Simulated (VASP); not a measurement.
# Mn3O4 (I4_1/amd) in VASP: single point with r2SCAN+U

Aim: the single point of Mn3O4 with r2SCAN+U.

Everything below comes from runs of VASP 6.6.1. Logs are shortened: lines on timing, memory, paths and dates and some standing lists are left out, and cuts for length are marked.

## 1. The cell of the first run

The structure is tetragonal, space group I4_1/amd (No. 141). Conventional cell: a = 5.765 Å, b = 5.765 Å, c = 9.442 Å, α = 90.00°, β = 90.00°, γ = 90.00°. Within 2.7 Å of Mn (site symmetry -4m2) lie 4 O at 2.04 Å. Mn (site symmetry 2/m) has 6 O at 1.93 to 2.28 Å within 2.6 Å. O (site symmetry m) has 4 Mn at 1.93 to 2.28 Å and 1 O at 2.56 Å within 2.6 Å.

## 2. Single point, r2SCAN+U

File POSCAR:

```
Mn3O4
1.0
   -2.8825000000      2.8825000000      4.7210000000
    2.8825000000     -2.8825000000      4.7210000000
    2.8825000000      2.8825000000     -4.7210000000
Mn O
6 8
Direct
    0.0000000000      0.0000000000      0.0000000000
    0.7500000000      0.2500000000      0.5000000000
    0.8750000000      0.6250000000      0.2500000000
    0.3750000000      0.6250000000      0.2500000000
    0.3750000000      0.6250000000      0.7500000000
    0.3750000000      0.1250000000      0.7500000000
    0.6061000000      0.3839000000      0.2222000000
    0.1339000000      0.4117000000      0.2778000000
    0.1617000000      0.3839000000      0.7778000000
    0.1339000000      0.8561000000      0.7222000000
    0.1439000000      0.8661000000      0.2778000000
    0.6161000000      0.3939000000      0.7778000000
    0.5883000000      0.8661000000      0.7222000000
    0.6161000000      0.8383000000      0.2222000000
```

File INCAR.step1:

```
SYSTEM = Mn3O4
  PREC = Accurate
  ENCUT = 520
  ISMEAR = -1
  SIGMA = 0.05
  LREAL = .FALSE.
  LASPH = .TRUE.
  NELM = 150
  LMAXMIX = 4
  LDAU = .TRUE.
  LDAUTYPE = 2
  LDAUL = 2 -1
  LDAUU = 2.7 0
  LDAUJ = 0 0
  NBANDS = 76
  GGA = PE
  ALGO = Normal
  EDIFF = 1E-4
  LWAVE = .TRUE.
  LCHARG = .FALSE.
```

File INCAR.step2:

```
SYSTEM = Mn3O4
  PREC = Accurate
  ENCUT = 520
  EDIFF = 1E-6
  ISMEAR = -1
  SIGMA = 0.05
  LREAL = .FALSE.
  LASPH = .TRUE.
  NELM = 150
  ALGO = Normal
  ISIF = 2
  LWAVE = .FALSE.
  LCHARG = .FALSE.
  LMAXMIX = 4
  LDAU = .TRUE.
  LDAUTYPE = 2
  LDAUL = 2 -1
  LDAUU = 2.7 0
  LDAUJ = 0 0
  LDAUPRINT = 1
  METAGGA = R2SCAN
  LMIXTAU = .TRUE.
  NBANDS = 76
  ISTART = 1
```

File KPOINTS:

```
Automatic mesh
0
G
  5 5 5
  0 0 0
```

Potentials or basis: VASP PAW PBE potentials, release 64 (Mn_pv, O).

Started as:

```console
> cat potpaw_PBE.64/Mn_pv/POTCAR potpaw_PBE.64/O/POTCAR > POTCAR
> cp INCAR.step1 INCAR
> mpirun -np 1 vasp_std > vasp.out
> cp INCAR.step2 INCAR
> mpirun -np 1 vasp_std > vasp.out
```

OUTCAR:

```text
SYSTEM = Mn3O4
   PREC = Accurate
   ENCUT = 520
   EDIFF = 1E-6
   ISMEAR = -1
   LREAL = .FALSE.
   LASPH = .TRUE.
   NELM = 150
   ISIF = 2
   METAGGA = R2SCAN
   ISTART = 1

 ion  position               nearest neighbor table
   1  0.000  0.000  0.000-  10 2.04  11 2.04   8 2.04  13 2.04
   2  0.750  0.250  0.500-   7 2.04  12 2.04   9 2.04  14 2.04
   3  0.875  0.625  0.250-   8 1.93  14 1.93  12 1.93  10 1.93   7 2.28  11 2.28   5 2.88   5 2.88
                             6 3.12   4 3.12   4 3.12   6 3.12
   4  0.375  0.625  0.250-   7 1.93  11 1.93   9 1.93  13 1.93   8 2.28  14 2.28   6 2.88   6 2.88
                             3 3.12   5 3.12   5 3.12   3 3.12
   5  0.375  0.625  0.750-  10 1.93  12 1.93   8 1.93  14 1.93  13 2.28   9 2.28   3 2.88   3 2.88
                             6 3.12   4 3.12   6 3.12   4 3.12
   6  0.375  0.125  0.750-   9 1.93  13 1.93  11 1.93   7 1.93  12 2.28  10 2.28   4 2.88   4 2.88
                             5 3.12   5 3.12   3 3.12   3 3.12
   7  0.606  0.384  0.222-   4 1.93   6 1.93   2 2.04   3 2.28
   8  0.134  0.412  0.278-   3 1.93   5 1.93   1 2.04   4 2.28
   9  0.162  0.384  0.778-   6 1.93   4 1.93   2 2.04   5 2.28
  10  0.134  0.856  0.722-   3 1.93   5 1.93   1 2.04   6 2.28
  11  0.144  0.866  0.278-   4 1.93   6 1.93   1 2.04   3 2.28
  12  0.616  0.394  0.778-   3 1.93   5 1.93   2 2.04   6 2.28
  13  0.588  0.866  0.722-   6 1.93   4 1.93   1 2.04   5 2.28
  14  0.616  0.838  0.222-   3 1.93   5 1.93   2 2.04   4 2.28

  LATTYP: Found a body centered tetragonal cell.
 ALAT       =     5.7650000000
 C/A-ratio  =     1.6378143972

  Lattice vectors:

 A1 = (  -2.8825000000,   2.8825000000,   4.7210000000)
 A2 = (   2.8825000000,  -2.8825000000,   4.7210000000)
 A3 = (   2.8825000000,   2.8825000000,  -4.7210000000)

Analysis of symmetry for initial positions (statically):
=====================================================================
 Subroutine PRICEL returns:
 Original cell was already a primitive cell.

 Routine SETGRP: Setting up the symmetry group for a
 body centered tetragonal supercell.

[... 368 lines left out ...]
  o =  0.2800  v =  0.0000 -0.0000  0.3306 -0.4304  0.8399  0.0000  0.0000  0.0000  0.0000  0.0000      0.0000  0.0000  0.0000  0.0000  0.0000  0.0000  0.0000  0.0000  0.0000  0.0000
  o =  0.2800  v =  0.0000  0.0000  0.0000  0.0000  0.0000  0.0000 -0.0000  0.3306 -0.4304  0.8399      0.0000  0.0000  0.0000  0.0000  0.0000  0.0000  0.0000  0.0000  0.0000  0.0000
  o =  0.2837  v =  0.0000  0.0000  0.0000  0.0000  0.0000 -0.9907 -0.1357  0.0000  0.0000  0.0000      0.0000  0.0000  0.0000  0.0000  0.0000  0.0000  0.0000  0.0000  0.0000  0.0000
  o =  0.2837  v = -0.9907 -0.1357  0.0000  0.0000  0.0000  0.0000  0.0000  0.0000  0.0000  0.0000      0.0000  0.0000  0.0000  0.0000  0.0000  0.0000  0.0000  0.0000  0.0000  0.0000
  o =  0.9016  v =  0.0000 -0.0000  0.1732 -0.8472 -0.5023  0.0000  0.0000  0.0000  0.0000  0.0000      0.0000  0.0000  0.0000  0.0000  0.0000  0.0000  0.0000  0.0000  0.0000  0.0000
  o =  0.9016  v =  0.0000  0.0000  0.0000  0.0000  0.0000  0.0000 -0.0000  0.1732 -0.8472 -0.5023      0.0000  0.0000  0.0000  0.0000  0.0000  0.0000  0.0000  0.0000  0.0000  0.0000
  o =  0.9246  v =  0.0000  0.0000  0.0000  0.0000  0.0000  0.1357 -0.9907  0.0000  0.0000  0.0000      0.0000  0.0000  0.0000  0.0000  0.0000  0.0000  0.0000  0.0000  0.0000  0.0000
  o =  0.9246  v =  0.1357 -0.9907  0.0000  0.0000  0.0000  0.0000  0.0000  0.0000  0.0000  0.0000      0.0000  0.0000  0.0000  0.0000  0.0000  0.0000  0.0000  0.0000  0.0000  0.0000

 number of electron     125.9999945 magnetization

 Free energy of the ion-electron system (eV)
  ---------------------------------------------------
  ext. energy  EPLUGINS =         0.00000000
  ---------------------------------------------------
  free energy    TOTEN  =      -136.95916023 eV

  energy without entropy =     -136.88312848  energy(sigma->0) =     -136.92114435

 E-fermi :   5.8072     XC(G=0): -12.0249

 val. band max:        5.7948621135   @ k =  -0.2000  -0.4000   0.2000
 cond. band min:       5.8249519683   @ k =  -0.2000  -0.2000   0.2000
 fundamental gap:      0.0300898548
 Fermi energy:         5.8072004020

 k-point     1 :       0.0000    0.0000    0.0000
  band No.  band energies     occupation
      1     -45.1440      2.00000
      2     -45.1422      2.00000
      3     -45.0910      2.00000
      4     -45.0909      2.00000
      5     -45.0899      2.00000
      6     -45.0898      2.00000
[... 1393 lines left out ...]
     74       8.1435      0.00000
     75       8.1435      0.00000
 [bands above 75 left out]

------------------------ aborting loop because EDIFF is reached ----------------------------------------

  FORCE on cell =-STRESS in cart. coord.  units (eV):
  Direction    XX          YY          ZZ          XY          YZ          ZX
  --------------------------------------------------------------------------------------
  -------------------------------------------------------------------------------------
  Total       -8.8954451     -8.8954451    -30.1314813     -0.0000000      0.0000000      0.0000000
  in kB      -90.8334152    -90.8334152   -307.6794148     -0.0000000      0.0000000      0.0000000
  external PRESSURE =    -163.1154150 kB  Pullay stress =       0.0000000 kB

 VOLUME and BASIS-vectors are now :
 -----------------------------------------------------------------------------
  energy-cutoff  :      520.00
  volume of cell :      156.90
      direct lattice vectors                 reciprocal lattice vectors
    -2.882500000  2.882500000  4.721000000     0.000000000  0.173460538  0.105909765
     2.882500000 -2.882500000  4.721000000     0.173460538  0.000000000  0.105909765
     2.882500000  2.882500000 -4.721000000     0.173460538  0.173460538  0.000000000

 POSITION                                       TOTAL-FORCE (eV/Angst)
 -----------------------------------------------------------------------------------
      0.00000      0.00000      0.00000         0.000000     -0.000000      0.000000
      0.00000      2.88250      2.36050         0.000000     -0.000000      0.000000
      0.00000      1.44125      5.90125         0.000000     -0.000000      0.000000
      1.44125     -0.00000      3.54075         0.000000     -0.000000      0.000000
      2.88250      1.44125      1.18025         0.000000     -0.000000      0.000000
      1.44125      2.88250     -1.18025         0.000000     -0.000000      0.000000
      0.00000      1.28098      3.62478         0.000000      2.106478     -0.105876
      1.60152     -0.00000      1.26428        -2.106478     -0.000000     -0.105876
      2.88250      1.60152     -1.09622         0.000000     -2.106478     -0.105876
      4.16348      0.00000      1.26428         2.106478     -0.000000     -0.105876
      2.88250     -1.28098      3.45672         0.000000     -2.106478      0.105876
      1.60152      2.88250      1.09622        -2.106478     -0.000000      0.105876
      2.88250      1.28098      3.45672         0.000000      2.106478      0.105876
      1.28098      0.00000      5.81722         2.106478     -0.000000      0.105876
 -----------------------------------------------------------------------------------
    total drift:                                0.000000     -0.000000      0.000000

  FREE ENERGIE OF THE ION-ELECTRON SYSTEM (eV)
  ---------------------------------------------------
  free  energy   TOTEN  =      -136.9591602288 eV

  energy  without entropy=     -136.8831284804  energy(sigma->0) =     -136.92114435
```

OSZICAR.step1:

```text
N       E                     dE             d eps       ncg     rms          rms(c)
DAV:   1     0.189595786310E+04    0.18960E+04   -0.68960E+04  2856   0.201E+03
DAV:   2     0.187899494659E+03   -0.17081E+04   -0.16184E+04  2800   0.602E+02
DAV:   3    -0.931498072233E+02   -0.28105E+03   -0.26817E+03  3204   0.222E+02
[... 23 lines left out ...]
DAV:  27    -0.913337931791E+02   -0.23441E-02   -0.38838E-03  3476   0.426E-01    0.208E-01
DAV:  28    -0.913340507192E+02   -0.25754E-03   -0.79196E-04  2948   0.153E-01    0.139E-01
DAV:  29    -0.913341577842E+02   -0.10707E-03   -0.64642E-04  2392   0.156E-01    0.700E-02
DAV:  30    -0.913342867479E+02   -0.12896E-03   -0.19964E-04  1840   0.118E-01    0.412E-02
DAV:  31    -0.913342907242E+02   -0.39763E-05   -0.23667E-05  1384   0.326E-02
   1 F= -.91334291E+02 E0= -.91299973E+02  d E =-.686347E-01
```

Wall time 40 min (1 thread of Oxide Virtual Turin-like, shared host); peak memory 0.41 GiB.

Results:

- Free energy: -136.9592 eV
- Pressure: -16.3 GPa
- Largest force: 2.109 eV/Å
- Band gap on the k mesh: zero (bands 63 and 64 overlap by 0.19 eV)

Forces in eV/Å, atoms in the order of the input:
```
Mn   0.000  0.000  0.000
Mn   0.000  0.000  0.000
Mn   0.000  0.000  0.000
Mn   0.000  0.000  0.000
Mn   0.000  0.000  0.000
Mn   0.000  0.000  0.000
O    0.000  2.106 -0.106
O   -2.106  0.000 -0.106
O    0.000 -2.106 -0.106
O    2.106  0.000 -0.106
O    0.000 -2.106  0.106
O   -2.106  0.000  0.106
O    0.000  2.106  0.106
O    2.106  0.000  0.106
```

Stress tensor (GPa, compression positive):
```
 -9.08   0.00   0.00
  0.00  -9.08   0.00
  0.00   0.00 -30.77
```

Levels at points of the mesh, in eV from the Fermi level:
```csv
k point,band 59,band 60,band 61,band 62,band 63,band 64,band 65,band 66,band 67,band 68
"(0.00, 0.00, 0.00)",-1.46,-1.37,-0.92,-0.92,-0.45,0.08,0.27,0.27,0.49,0.49
```

Eigenvalues of the final occupation matrices:
```
    site  spin  trace               eigenvalues
site 1 d     1   2.47  0.19 0.19 0.23 0.93 0.93
site 1 d     2   2.47  0.19 0.19 0.23 0.93 0.93
site 2 d     1   2.47  0.19 0.19 0.23 0.93 0.93
site 2 d     2   2.47  0.19 0.19 0.23 0.93 0.93
site 3 d     1   2.52  0.13 0.28 0.28 0.90 0.92
site 3 d     2   2.52  0.13 0.28 0.28 0.90 0.92
site 4 d     1   2.52  0.13 0.28 0.28 0.90 0.92
site 4 d     2   2.52  0.13 0.28 0.28 0.90 0.92
site 5 d     1   2.52  0.13 0.28 0.28 0.90 0.92
site 5 d     2   2.52  0.13 0.28 0.28 0.90 0.92
site 6 d     1   2.52  0.13 0.28 0.28 0.90 0.92
site 6 d     2   2.52  0.13 0.28 0.28 0.90 0.92
```

Caveat: the stress differs along the axes, from -31 to -9 GPa; the PAW data sets were made with another functional, which shifts forces and pressure a little; the run has no spin polarisation; U without spin polarisation on a metal has little footing. Spin polarisation is off, so any magnetic state and its effect on volume and gap are missing.

The gap in the log of VASP goes by the Fermi energy; the results here count the filled bands.